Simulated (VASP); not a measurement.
# GaSb (I-4m2) in VASP: relaxation of the atoms with LDA

Aim: the relaxation of the atoms of GaSb with LDA.

Program: VASP 6.6.1. These are calculated values, not measurements. Logs are shortened: lines on timing, memory, paths and dates and some standing lists are left out, and cuts for length are marked.

## 1. The cell of the first run

Symmetry: I-4m2, No. 119, tetragonal system. The conventional cell has a = 4.320 Å, b = 4.320 Å, c = 6.002 Å, α = 90.00°, β = 90.00°, γ = 90.00°. Within 3.5 Å of Ga (site symmetry -4m2) lie 4 Sb at 2.63 Å. Sb (site symmetry -4m2) has 4 Ga at 2.63 Å within 3.5 Å.

## 2. Relaxation of the atoms, LDA (strained cell)

Input file INCAR:

```
SYSTEM = GaSb
PREC = Accurate ; ENCUT = 450
EDIFF = 1E-7 ; ISMEAR = 0
SIGMA = 0.1 ; LREAL = .False.
LASPH = .True. ; NELM = 120
ALGO = Normal ; ISIF = 2
LWAVE = .False. ; LCHARG = .False.
GGA = CA ; IBRION = 2
NSW = 60 ; EDIFFG = -0.002
GGA_COMPAT = .False. ; NELMIN = 4
```

Input file KPOINTS:

```
Automatic mesh
0
Gamma
  10 10 10
  0 0 0
```

Input file POSCAR:

```
GaSb
1.0
    0.0000000000      3.0548556631      3.0008513297
    3.0548556631      0.0000000000      3.0008513297
    3.0548556631      3.0548556631      0.0000000000
Ga Sb
1 1
Direct
    0.0000000000      0.0000000000      0.0000000000
    0.2500000000      0.2500000000      0.2500000000
```

Potentials or basis: VASP PAW LDA potentials, release 64 (Ga_d, Sb).

On the command line:

```console
> cat potpaw_LDA.64/Ga_d/POTCAR potpaw_LDA.64/Sb/POTCAR > POTCAR
> mpirun -np 1 vasp_std > vasp.out
```

OUTCAR:

```text
SYSTEM = GaSb
   PREC = Accurate
   ENCUT = 450
   EDIFF = 1E-7
   ISMEAR = 0
   LREAL = .False.
   LASPH = .True.
   NELM = 120
   ISIF = 2
   GGA = CA
   IBRION = 2
   NSW = 60
   EDIFFG = -0.002
   NELMIN = 4

 ion  position               nearest neighbor table
   1  0.000  0.000  0.000-   2 2.63   2 2.63   2 2.63   2 2.63
   2  0.250  0.250  0.250-   1 2.63   1 2.63   1 2.63   1 2.63

  LATTYP: Found a body centered tetragonal cell.
 ALAT       =     4.3202183098
 C/A-ratio  =     1.3892128196

  Lattice vectors:

 A1 = (   0.0000000000,  -3.0548556631,  -3.0008513297)
 A2 = (   0.0000000000,   3.0548556631,  -3.0008513297)
 A3 = (   3.0548556631,   0.0000000000,   3.0008513297)

Analysis of symmetry for initial positions (statically):
=====================================================================
 Subroutine PRICEL returns:
 Original cell was already a primitive cell.

 Routine SETGRP: Setting up the symmetry group for a
 body centered tetragonal supercell.

 Subroutine GETGRP returns: Found  8 space group operations
 (whereof  8 operations were pure point group operations)
 out of a pool of 16 trial point group operations.

The static configuration has the point symmetry D_2d.

Analysis of symmetry for dynamics (positions and initial velocities):
=====================================================================
 Subroutine PRICEL returns:
 Original cell was already a primitive cell.

 Routine SETGRP: Setting up the symmetry group for a
 body centered tetragonal supercell.

 Subroutine GETGRP returns: Found  8 space group operations
 (whereof  8 operations were pure point group operations)
 out of a pool of 16 trial point group operations.

The dynamic configuration has the point symmetry D_2d.

 Subroutine INISYM returns: Found  8 space group operations
 (whereof  8 operations are pure point group operations),
 and found     1 'primitive' translations

----------------------------------------------------------------------------------------

                                     Primitive cell

  volume of cell :      56.0087

  direct lattice vectors                    reciprocal lattice vectors
     0.000000000  3.054855663  3.000851330    -0.163673854  0.163673854  0.166619384
[... 95 lines left out ...]
   TEBEG  =    0.0;   TEEND  =   0.0 temperature during run
   PSTRESS=    0.0 pullay stress
   NELECT =      18.0000    total number of electrons
   NUPDOWN=      -1.0000    fix difference up-down
   EMIN   =  10.00;   EMAX   =-10.00  energy-range for DOS
   EFERMI =   0.00;   METHOD = LEGACY
   ISMEAR =     0;   SIGMA  =   0.10  broadening in eV -4-tet -1-fermi 0-gaus
   EFERMI_NEDOS =   21; number of points for ismear=-14 and -15
   IALGO  =     38    algorithm
   IMIX   =      4    mixing-type and parameters
     AMIX     =   0.40;   BMIX     =  1.00
     AMIX_MAG =   1.60;   BMIX_MAG =  1.00
  volume/ion in A,a.u.               =      28.00       188.98
  Fermi-wavevector in a.u.,A,eV,Ry     =   1.121365  2.119073 17.108778  1.257460
  Thomas-Fermi vector in A             =   2.258018
   LORBIT       =      0    0 simple, 1 ext, 2 COOP (PROOUT), +10 PAW based schemes
   GGA     = CA    functional components
   LHFCALC =     F    Hartree Fock is set to
   AEXX    =    0.0000 exact exchange contribution
   IVDW    =     0    specifies the selected vdW correction
   LEPSILON=     F    determine dielectric tensor
   LRPA    =     F    only Hartree local field effects (RPA)
 conjugate gradient relaxation of ions
 non-spin polarized calculation
 Gauss-broadening in eV      SIGMA  =   0.10
  energy-cutoff  :      450.00
  volume of cell :       56.01
 maximum number of plane-waves:      1243
 NGX is ok and might be reduce to    30

 number of electron      17.9999989 magnetization

 Free energy of the ion-electron system (eV)
  ---------------------------------------------------
  ext. energy  EPLUGINS =         0.00000000
  ---------------------------------------------------
  free energy    TOTEN  =        -8.66971101 eV

  energy without entropy =       -8.66955406  energy(sigma->0) =       -8.66963254

 E-fermi :   4.9716     XC(G=0):  -9.4918

 val. band max:        4.9357136006   @ k =   0.0000   0.0000   0.0000
 cond. band min:       4.9744297860   @ k =   0.0000   0.0000   0.0000
 fundamental gap:      0.0387161854
 Fermi energy:         4.9716443797

 k-point     1 :       0.0000    0.0000    0.0000
  band No.  band energies     occupation
      1     -10.2827      2.00000
      2     -10.2827      2.00000
      3     -10.2806      2.00000
      4     -10.2302      2.00000
      5     -10.2285      2.00000
      6      -6.7636      2.00000
      7       4.8722      1.84023
      8       4.8722      1.84023
      9       4.9357      1.38864
     10       4.9744      0.96858
     11       7.6170      0.00000
     12       7.6696      0.00000
     13       7.6696      0.00000
[... 354 lines left out ...]
  band No.  band energies     occupation
      1     -10.3204      2.00000
      2     -10.2626      2.00000
      3     -10.2621      2.00000
      4     -10.2400      2.00000
      5     -10.2251      2.00000
      6      -5.0827      2.00000
      7      -0.7294      2.00000
      8       2.2867      2.00000
      9       2.5900      2.00000
     10       5.9589      0.00000
     11       7.0713      0.00000
     12      11.1117      0.00000
     13      11.5970      0.00000

 [... further k-points ...]

------------------------ aborting loop because EDIFF is reached ----------------------------------------

  FORCE on cell =-STRESS in cart. coord.  units (eV):
  Direction    XX          YY          ZZ          XY          YZ          ZX
  --------------------------------------------------------------------------------------
  -------------------------------------------------------------------------------------
  Total       -0.2788569     -0.2788569     -0.0016249      0.0000000      0.0000000      0.0000000
  in kB       -7.9769348     -7.9769348     -0.0464803      0.0000000      0.0000000      0.0000000
  external PRESSURE =      -5.3334500 kB  Pullay stress =       0.0000000 kB

 VOLUME and BASIS-vectors are now :
 -----------------------------------------------------------------------------
  energy-cutoff  :      450.00
  volume of cell :       56.01
      direct lattice vectors                 reciprocal lattice vectors
     0.000000000  3.054855663  3.000851330    -0.163673854  0.163673854  0.166619384
     3.054855663  0.000000000  3.000851330     0.163673854 -0.163673854  0.166619384
     3.054855663  3.054855663  0.000000000     0.163673854  0.163673854 -0.166619384

 POSITION                                       TOTAL-FORCE (eV/Angst)
 -----------------------------------------------------------------------------------
      0.00000      0.00000      0.00000        -0.000000     -0.000000      0.000000
      1.52743      1.52743      1.50043         0.000000      0.000000     -0.000000
 -----------------------------------------------------------------------------------
    total drift:                                0.000000      0.000000     -0.000001

  FREE ENERGIE OF THE ION-ELECTRON SYSTEM (eV)
  ---------------------------------------------------
  free  energy   TOTEN  =        -8.6697110091 eV

  energy  without entropy=       -8.6695540625  energy(sigma->0) =       -8.66963254

 reached required accuracy - stopping structural energy minimisation
```

CONTCAR:

```text
GaSb
   1.00000000000000
     0.0000000000000000    3.0548556631000001    3.0008513297000001
     3.0548556631000001    0.0000000000000000    3.0008513297000001
     3.0548556631000001    3.0548556631000001    0.0000000000000000
  Ga              Sb
     1     1
Direct
     0.0000000000000000    0.0000000000000000    0.0000000000000000
     0.2500000000000000    0.2500000000000000    0.2500000000000000

  0.00000000E+00  0.00000000E+00  0.00000000E+00
  0.00000000E+00  0.00000000E+00  0.00000000E+00
```

Wall time 38 s (1 thread of Intel Xeon Platinum 8488C (Sapphire Rapids), shared host); peak memory 0.2 GiB.

What came out:

```
Free energy             : -8.6697 eV
Pressure after relaxing : -0.5 GPa
Band gap on the k mesh  : 0.04 eV
```

Stress tensor (GPa, compression positive):
```
-0.80  0.00  0.00
 0.00 -0.80  0.00
 0.00  0.00  0.00
```

Final structure:
```
Ga Sb
1.0
     0.00000    3.05486    3.00085
     3.05486    0.00000    3.00085
     3.05486    3.05486    0.00000
Ga Sb
1 1
Cartesian
  0.0000 0.0000 0.0000
  1.5274 1.5274 1.5004
```

Caveat: the cell differs from its parent crystal (strained cell); semilocal functionals underestimate gaps, and a narrow one can read as zero; spin-orbit coupling is left out, which moves the levels of the heavy elements.
